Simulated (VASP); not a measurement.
# CsI (Fm-3m) in VASP: notebook

Aim: see how the results for CsI move with the level of theory and the settings. Levels: LDA, PBE. Tasks: single point.

Everything below comes from runs of VASP 6.6.1. Logs are shortened: lines on timing, memory, paths and dates and some standing lists are left out, and cuts for length are marked.

**1. The cell of the first run**

It takes space group Fm-3m (No. 225, cubic). The conventional cell has a = 7.786 Å, b = 7.786 Å, c = 7.786 Å, α = 90.00°, β = 90.00°, γ = 90.00°. Cs (site symmetry m-3m) has 6 I at 3.89 Å within 5.1 Å. Within 5.1 Å of I (site symmetry m-3m) lie 6 Cs at 3.89 Å.

**2. Single point, LDA**

INCAR

```
SYSTEM = CsI
PREC = Accurate
ENCUT = 500
EDIFF = 1E-6
ISMEAR = 0
SIGMA = 0.01
LREAL = .FALSE.
LASPH = .TRUE.
NELM = 120
ALGO = Normal
ISIF = 2
LWAVE = .FALSE.
LCHARG = .FALSE.
NBANDS = 15
GGA_COMPAT = .FALSE.
```

KPOINTS

```
Automatic mesh
0
G
  4 4 4
  0 0 0
```

POSCAR

```
CsI
1.0
    0.0000000000      3.8932108155      3.8932108155
    3.8932108155      0.0000000000      3.8932108155
    3.8932108155      3.8932108155      0.0000000000
Cs I
1 1
Direct
    0.0000000000      0.0000000000      0.0000000000
    0.5000000000      0.5000000000      0.5000000000
```

Potentials or basis: VASP PAW LDA potentials, release 64 (Cs_sv, I).

Started as:

```console
> cat potpaw_LDA.64/Cs_sv/POTCAR potpaw_LDA.64/I/POTCAR > POTCAR
> mpirun -np 1 vasp_std > vasp.out
```

OUTCAR:

```text
SYSTEM = CsI
   PREC = Accurate
   ENCUT = 500
   EDIFF = 1E-6
   ISMEAR = 0
   LREAL = .FALSE.
   LASPH = .TRUE.
   NELM = 120
   ISIF = 2

 ion  position               nearest neighbor table
   1  0.000  0.000  0.000-
   2  0.500  0.500  0.500-

  LATTYP: Found a face centered cubic cell.
 ALAT       =     7.7864216310

  Lattice vectors:

 A1 = (   0.0000000000,   3.8932108155,   3.8932108155)
 A2 = (   3.8932108155,   0.0000000000,   3.8932108155)
 A3 = (   3.8932108155,   3.8932108155,   0.0000000000)

Analysis of symmetry for initial positions (statically):
=====================================================================
 Subroutine PRICEL returns:
 Original cell was already a primitive cell.

 Routine SETGRP: Setting up the symmetry group for a
 face centered cubic supercell.

 Subroutine GETGRP returns: Found 48 space group operations
 (whereof 48 operations were pure point group operations)
 out of a pool of 48 trial point group operations.

The static configuration has the point symmetry O_h .

Analysis of symmetry for dynamics (positions and initial velocities):
=====================================================================
 Subroutine PRICEL returns:
 Original cell was already a primitive cell.

 Routine SETGRP: Setting up the symmetry group for a
 face centered cubic supercell.

 Subroutine GETGRP returns: Found 48 space group operations
 (whereof 48 operations were pure point group operations)
 out of a pool of 48 trial point group operations.

The dynamic configuration has the point symmetry O_h .

 Subroutine INISYM returns: Found 48 space group operations
 (whereof 48 operations are pure point group operations),
 and found     1 'primitive' translations

----------------------------------------------------------------------------------------

                                     Primitive cell

  volume of cell :     118.0195

  direct lattice vectors                    reciprocal lattice vectors
     0.000000000  3.893210815  3.893210815    -0.128428699  0.128428699  0.128428699
     3.893210815  0.000000000  3.893210815     0.128428699 -0.128428699  0.128428699
     3.893210815  3.893210815  0.000000000     0.128428699  0.128428699 -0.128428699

  length of vectors
     5.505831536  5.505831536  5.505831536     0.222445032  0.222445032  0.222445032

  position of ions in fractional coordinates (direct lattice)
     0.000000000  0.000000000  0.000000000
     0.500000000  0.500000000  0.500000000

  ion indices of the primitive-cell ions
   primitive index   ion index
                 1           1
                 2           2

----------------------------------------------------------------------------------------

 KPOINTS: Automatic mesh

Automatic generation of k-mesh.
 Grid dimensions read from file:
 generate k-points for:    4    4    4

 Generating k-lattice:

  Cartesian coordinates                     Fractional coordinates (reciprocal lattice)
    -0.032107175  0.032107175  0.032107175     0.250000000  0.000000000  0.000000000
     0.032107175 -0.032107175  0.032107175     0.000000000  0.250000000  0.000000000
     0.032107175  0.032107175 -0.032107175     0.000000000  0.000000000  0.250000000

  Length of vectors
     0.055611258  0.055611258  0.055611258

  Shift w.r.t. Gamma in fractional coordinates (k-lattice)
     0.000000000  0.000000000  0.000000000

 Subroutine IBZKPT returns following result:
 ===========================================

 Found      8 irreducible k-points:

 Following reciprocal coordinates:
            Coordinates               Weight
  0.000000  0.000000  0.000000      1.000000
  0.250000  0.000000  0.000000      8.000000
  0.500000  0.000000  0.000000      4.000000
  0.250000  0.250000  0.000000      6.000000
  0.500000  0.250000  0.000000     24.000000
 -0.250000  0.250000  0.000000     12.000000
  0.500000  0.500000  0.000000      3.000000
 -0.250000  0.500000  0.250000      6.000000
   k-points           NKPTS =      8   k-points in BZ     NKDIM =      8   number of bands    NBANDS=     15
   number of dos      NEDOS =    301   number of ions     NIONS =      2
   total plane-waves  NPLWV =  64000
   dimension x,y,z NGX =    40 NGY =   40 NGZ =   40
   dimension x,y,z NGXF=    80 NGYF=   80 NGZF=   80
   ions per type =               1   1
   NGX,Y,Z   is equivalent  to a cutoff of  12.08, 12.08, 12.08 a.u.
   NGXF,Y,Z  is equivalent  to a cutoff of  24.16, 24.16, 24.16 a.u.
 SYSTEM =  CsI
   PREC   = accura    normal or accurate (medium, high low for compatibility)
   ISTART =      0    job   : 0-new  1-cont  2-samecut
   ICHARG =      2    charge: 1-file 2-atom 10-const
   ISPIN  =      1    spin polarized calculation?
   LNONCOLLINEAR =      F non collinear calculations
   LSORBIT =      F    spin-orbit coupling
   LASPH  =      T    aspherical Exc in radial PAW
   ENCUT  =  500.0 eV  36.75 Ry    6.06 a.u.  10.04 10.04 10.04*2*pi/ulx,y,z
   NELM   =    120;   NELMIN=  2; NELMDL= -5     # of ELM steps
   EDIFF  = 0.1E-05   stopping-criterion for ELM
   LREAL  =      F    real-space projection
   EDIFFG = 0.1E-04   stopping-criterion for IOM
   NSW    =      0    number of steps for IOM
   IBRION =     -1    ionic relax: 0-MD 1-quasi-New 2-CG
   NFREE  =      0    steps in history (QN), initial steepest desc. (CG)
   ISIF   =      2    stress and relaxation
   ISYM   =      2    0-nonsym 1-usesym 2-fastsym
   POTIM  = 0.5000    time-step for ionic-motion
   TEBEG  =    0.0;   TEEND  =   0.0 temperature during run
   PSTRESS=    0.0 pullay stress
   NELECT =      16.0000    total number of electrons
   NUPDOWN=      -1.0000    fix difference up-down
   EMIN   =  10.00;   EMAX   =-10.00  energy-range for DOS
   EFERMI =   0.00;   METHOD = LEGACY
   ISMEAR =     0;   SIGMA  =   0.01  broadening in eV -4-tet -1-fermi 0-gaus
   EFERMI_NEDOS =   21; number of points for ismear=-14 and -15
   IALGO  =     38    algorithm
   IMIX   =      4    mixing-type and parameters
     AMIX     =   0.40;   BMIX     =  1.00
     AMIX_MAG =   1.60;   BMIX_MAG =  1.00
  volume/ion in A,a.u.               =      59.01       398.22
  Fermi-wavevector in a.u.,A,eV,Ry     =   0.841002  1.589263  9.623183  0.707284
  Thomas-Fermi vector in A             =   1.955475
   LORBIT       =      0    0 simple, 1 ext, 2 COOP (PROOUT), +10 PAW based schemes
   GGA     = CA    functional components
   LHFCALC =     F    Hartree Fock is set to
   AEXX    =    0.0000 exact exchange contribution
   IVDW    =     0    specifies the selected vdW correction
   LEPSILON=     F    determine dielectric tensor
   LRPA    =     F    only Hartree local field effects (RPA)
 non-spin polarized calculation
 Gauss-broadening in eV      SIGMA  =   0.01
  energy-cutoff  :      500.00
  volume of cell :      118.02
 maximum number of plane-waves:      3028
   NGX = 21   NGY = 21   NGZ = 21

 number of electron      15.9999997 magnetization

 Free energy of the ion-electron system (eV)
  ---------------------------------------------------
  ext. energy  EPLUGINS =         0.00000000
  ---------------------------------------------------
  free energy    TOTEN  =        -6.05557633 eV

  energy without entropy =       -6.05557633  energy(sigma->0) =       -6.05557633

 E-fermi :  -0.7811     XC(G=0):  -7.1316

 val. band max:       -0.8912109340   @ k =   0.0000   0.0000   0.0000
 cond. band min:       2.6706724100   @ k =   0.0000   0.0000   0.0000
 fundamental gap:      3.5618833439
 Fermi energy:        -0.7810619629

 k-point     1 :       0.0000    0.0000    0.0000
  band No.  band energies     occupation
      1     -20.7851      2.00000
      2     -11.1514      2.00000
      3      -7.5820      2.00000
      4      -7.5820      2.00000
      5      -7.5820      2.00000
      6      -0.8912      2.00000
      7      -0.8912      2.00000
      8      -0.8912      2.00000
      9       2.6707      0.00000
     10       4.5774      0.00000
     11       4.5774      0.00000
     12       4.5774      0.00000
     13       5.1865      0.00000
     14       5.1865      0.00000
     15       7.5726      0.00000

 k-point     2 :       0.2500    0.0000    0.0000
  band No.  band energies     occupation
      1     -20.7810      2.00000
      2     -11.1711      2.00000
      3      -7.5841      2.00000
      4      -7.5841      2.00000
      5      -7.5633      2.00000
      6      -1.3698      2.00000
      7      -1.0772      2.00000
      8      -1.0772      2.00000
      9       3.7508      0.00000
     10       4.5943      0.00000
     11       5.1523      0.00000
     12       5.1523      0.00000
     13       5.9925      0.00000
     14       5.9925      0.00000
     15       8.7666      0.00000

 k-point     3 :       0.5000    0.0000    0.0000
  band No.  band energies     occupation
      1     -20.7769      2.00000
      2     -11.1904      2.00000
      3      -7.5861      2.00000
      4      -7.5861      2.00000
      5      -7.5449      2.00000
      6      -1.7306      2.00000
      7      -1.2439      2.00000
      8      -1.2439      2.00000
      9       4.6924      0.00000
     10       5.2169      0.00000
     11       6.2993      0.00000
     12       6.2993      0.00000
     13       7.1646      0.00000
     14       7.1646      0.00000
     15       7.7161      0.00000
[... 55 lines left out ...]
 k-point     7 :       0.5000    0.5000    0.0000
  band No.  band energies     occupation
      1     -20.7747      2.00000
      2     -11.1194      2.00000
      3      -7.7593      2.00000
      4      -7.6529      2.00000
      5      -7.6529      2.00000
      6      -1.2040      2.00000
      7      -0.9933      2.00000
      8      -0.9933      2.00000
      9       3.3321      0.00000
     10       4.7282      0.00000
     11       5.9939      0.00000
     12       6.3278      0.00000
     13       6.6777      0.00000
     14       7.3330      0.00000
     15       7.3330      0.00000

 k-point     8 :      -0.2500    0.5000    0.2500
  band No.  band energies     occupation
      1     -20.7746      2.00000
      2     -11.1405      2.00000
      3      -7.7062      2.00000
      4      -7.7062      2.00000
      5      -7.5652      2.00000
      6      -1.3431      2.00000
      7      -1.1276      2.00000
      8      -1.1276      2.00000
      9       4.5786      0.00000
     10       4.5786      0.00000
     11       5.5917      0.00000
     12       5.7400      0.00000
     13       7.3597      0.00000
     14       7.6516      0.00000
     15       7.9175      0.00000

------------------------ aborting loop because EDIFF is reached ----------------------------------------

  FORCE on cell =-STRESS in cart. coord.  units (eV):
  Direction    XX          YY          ZZ          XY          YZ          ZX
  --------------------------------------------------------------------------------------
  -------------------------------------------------------------------------------------
  Total       -0.8804870     -0.8804870     -0.8804870      0.0000000      0.0000000     -0.0000000
  in kB      -11.9530781    -11.9530781    -11.9530781      0.0000000      0.0000000     -0.0000000
  external PRESSURE =     -11.9530781 kB  Pullay stress =       0.0000000 kB

 VOLUME and BASIS-vectors are now :
 -----------------------------------------------------------------------------
  energy-cutoff  :      500.00
  volume of cell :      118.02
      direct lattice vectors                 reciprocal lattice vectors
     0.000000000  3.893210815  3.893210815    -0.128428699  0.128428699  0.128428699
     3.893210815  0.000000000  3.893210815     0.128428699 -0.128428699  0.128428699
     3.893210815  3.893210815  0.000000000     0.128428699  0.128428699 -0.128428699

 POSITION                                       TOTAL-FORCE (eV/Angst)
 -----------------------------------------------------------------------------------
      0.00000      0.00000      0.00000         0.000000     -0.000000     -0.000000
      3.89321      3.89321      3.89321        -0.000000      0.000000      0.000000
 -----------------------------------------------------------------------------------
    total drift:                                0.000000     -0.000000     -0.000000

  FREE ENERGIE OF THE ION-ELECTRON SYSTEM (eV)
  ---------------------------------------------------
  free  energy   TOTEN  =        -6.0555763323 eV

  energy  without entropy=       -6.0555763323  energy(sigma->0) =       -6.05557633
```

Wall time 22 s (1 thread of Intel Xeon 8259CL, shared host); peak memory 0.16 GiB.

Results:

| Property | Result |
| --- | --- |
| Free energy | -6.0556 eV |
| Pressure | -1.2 GPa |
| Band gap on the k mesh | 3.56 eV |

Caveat: the structure was generated, so it needn't be the stable form of CsI; spin-orbit coupling is left out, which moves the levels of the heavy elements.

**3. Single point, PBE**

INCAR

```
PREC     = Accurate       # precision mode
ENCUT    = 500            # plane-wave cutoff, eV
EDIFF    = 1E-6           # SCF threshold, eV
ISMEAR   = 0              # smearing method
SIGMA    = 0.01           # smearing width, eV
LREAL    = False          # projectors in reciprocal space
LASPH    = True           # aspherical terms in the spheres
NELM     = 120            # most SCF steps
ALGO     = Normal         # electronic algorithm
ISIF     = 2              # what is computed and relaxed
LWAVE    = False          # write WAVECAR
LCHARG   = False          # write CHGCAR
GGA      = PE             # functional
NBANDS   = 15             # bands
GGA_COMPAT= False
```

KPOINTS

```
Automatic mesh
0
Gamma
  6 6 6
```

POSCAR is that of step 2.

Potentials or basis: VASP PAW PBE potentials, release 64 (Cs_sv, I).

Started as:

```console
> cat potpaw_PBE.64/Cs_sv/POTCAR potpaw_PBE.64/I/POTCAR > POTCAR
> mpirun -np 1 vasp_std > vasp.out
```

Wall time 42 s (1 thread of Intel Xeon 8259CL, shared host); peak memory 0.21 GiB.

The run converged. Its results:

- Free energy: -5.5048 eV
- Pressure: 0.3 GPa
- Band gap on the k mesh: 3.91 eV

Levels at points of the mesh, in eV from the valence-band top:
| k point | band 5 | band 6 | band 7 | band 8 | band 9 | band 10 | band 11 | band 12 |
| --- | --- | --- | --- | --- | --- | --- | --- | --- |
| (0.00, 0.00, 0.00) | -6.74 | 0.00 | 0.00 | 0.00 | 3.91 | 5.67 | 5.67 | 5.67 |
| (0.50, 0.00, 0.00) | -6.70 | -0.78 | -0.34 | -0.34 | 5.88 | 6.36 | 7.37 | 7.37 |
| (0.50, 0.50, 0.00) | -6.81 | -0.29 | -0.10 | -0.10 | 4.47 | 5.89 | 6.99 | 7.37 |

Caveat: the structure was generated, so it needn't be the stable form of CsI; spin-orbit coupling is left out, which moves the levels of the heavy elements.
